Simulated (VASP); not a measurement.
Input of a VASP 6.6.1 run:

POSCAR

```
Li
1.0
    3.1264265076      0.0000000000      0.0000000000
   -1.5632132538      2.7075647787      0.0000000000
    0.0000000000      0.0000000000     10.2109089739
Li
4
Direct
    0.0000000000      0.0000000000      0.0000000000
    0.0000000000      0.0000000000      0.5000000000
    0.3333333333      0.6666666667      0.2500000000
    0.6666666667      0.3333333333      0.7500000000
```

File INCAR.step1:

```
  PREC = Accurate
  ENCUT = 830
  ISMEAR = -1
  SIGMA = 0.1
  LREAL = F
  LASPH = T
  NELM = 120
  GGA = PE
  ALGO = Normal
  EDIFF = 1E-5
  LWAVE = T
  LCHARG = F
  GGA_COMPAT = F
  IBRION = 2
  ISIF = 3
  EDIFFG = -0.005
  NELMIN = 4
  NSW = 100
```

The input INCAR.step2:

```
  PREC = Accurate
  ENCUT = 830
  EDIFF = 1E-7
  ISMEAR = -1
  SIGMA = 0.1
  LREAL = F
  LASPH = T
  NELM = 120
  ALGO = Normal
  ISIF = 3
  LWAVE = F
  LCHARG = F
  METAGGA = R2SCAN
  LMIXTAU = T
  IBRION = 2
  NSW = 80
  EDIFFG = -0.01
  ISTART = 1
  GGA_COMPAT = F
  NELMIN = 4
```

The input KPOINTS:

```
regular mesh
0
Gamma
  12 12 3
```

Potentials or basis: VASP PAW PBE potentials, release 64 (Li_sv).

Run with:

```console
$ cat potpaw_PBE.64/Li_sv/POTCAR > POTCAR
$ cp INCAR.step1 INCAR
$ mpirun -np 1 vasp_std > vasp.out
$ cp INCAR.step2 INCAR
$ mpirun -np 1 vasp_std > vasp.out
```

**Question.** Predict the relaxed volume.

**Answer.** 20.46 Å³/atom.

**Question.** Estimate the band gap on the k mesh.

**Answer.** Zero (bands 6 and 7 overlap by 4.30 eV).

Final structure:
```xyz
4
Lattice="3.0800 0.0000 0.0000 -1.5400 2.6674 0.0000 0.0000 0.0000 9.9634" Properties=species:S:1:pos:R:3 pbc="T T T"
Li    0.0000    0.0000    0.0000
Li    0.0000    0.0000    4.9817
Li    0.0000    1.7783    2.4908
Li    1.5400    0.8891    7.4725
```

Caveat: the PAW data sets were made with another functional, which shifts forces and pressure a little.

Timing: the r2SCAN cell relaxation behind this (4 atoms in its input) took 47 min on one MPI rank of Intel Xeon 6975P-C (Granite Rapids). The host was shared, so the time is rough.
